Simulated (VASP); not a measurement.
Set up this calculation in VASP 6.6.1, as the native input.

```yaml
Task: single point
Functional: PBE
Potentials_or_basis: VASP PAW PBE potentials, release 64 (Sc_sv, Bi_d)
Cutoff: 520 eV
k_mesh: 1 × 4 × 2
Occupations: methfessel-paxton, width 0.272114 eV
Spin: collinear spin
Starting_moments: "[-2.0, 0.0, 0.0, 0.0] μB"
Dipole_correction: no
Further_INCAR_settings: ALGO = Fast; EDIFF = 1e-07; NBANDS = 40; ISYM = 0
```

The structure of ScBi3 lies in POSCAR:

```
ScBi3
1.0
   -2.4184467978      2.4184467978      5.6522151984
    2.4184467978     -2.4184467978      5.6522151984
    2.4184467978      2.4184467978     -5.6522151984
Sc Bi
1 3
Direct
    0.0000000000      0.0000000000      0.0000000000
    0.7500000000      0.2500000000      0.5000000000
    0.2500000000      0.7500000000      0.5000000000
    0.5000000000      0.5000000000      0.0000000000
```

One way to write it, as run:

INCAR

```
SYSTEM = ScBi3
ALGO     = Fast           ! electronic algorithm
EDIFF    = 1E-7           ! SCF threshold, eV
ENCUT    = 520            ! plane-wave cutoff, eV
GGA      = PE             ! functional
ISIF     = 2              ! what is computed and relaxed
ISMEAR   = 1              ! smearing method
ISPIN    = 2              ! spin polarisation
ISYM     = 0            
LASPH    = .True.         ! aspherical terms in the spheres
LCHARG   = .True.         ! write CHGCAR
LELF     = .True.         ! ELF
LMAXMIX  = 4              ! l up to which the mixer works
LORBIT   = 11             ! projections on sites
LREAL    = .False.        ! projectors in reciprocal space
LVHAR    = .True.       
LWAVE    = .False.        ! write WAVECAR
MAGMOM   = -2 0 0 0       ! initial moments
NBANDS   = 40             ! bands
NELM     = 150            ! most SCF steps
PREC     = Accurate       ! precision mode
SIGMA    = 0.27211386245988 ! smearing width, eV
```

KPOINTS

```
k-points
0
Gamma
  1 4 2
  0 0 0
```

Potentials or basis: VASP PAW PBE potentials, release 64 (Sc_sv, Bi_d).

The run is started by

```console
$ cat potpaw_PBE.64/Sc_sv/POTCAR potpaw_PBE.64/Bi_d/POTCAR > POTCAR
$ mpirun -np 1 vasp_std > vasp.out
```

It gave:

```yaml
Pressure: -7.0 GPa
Largest_force: 0.577 eV/Å
Band_gap_on_the_k_mesh: zero (filled and empty bands overlap)
Net_moment: 0.00 μB per cell
Valence_electrons_inside_the_program's_atomic_spheres: Sc 9.11; Bi 12.73, 12.74 (each value once)
```

Caveat: the k points lie up to 1.01 Å⁻¹ apart, too coarse for converged energies, forces and pressures; spin-orbit coupling is left out, which moves the levels of the heavy elements.

Wall time 6.4 min on 1 thread of Intel Xeon 8481C, with other jobs on the host, peak memory 0.45 GiB.
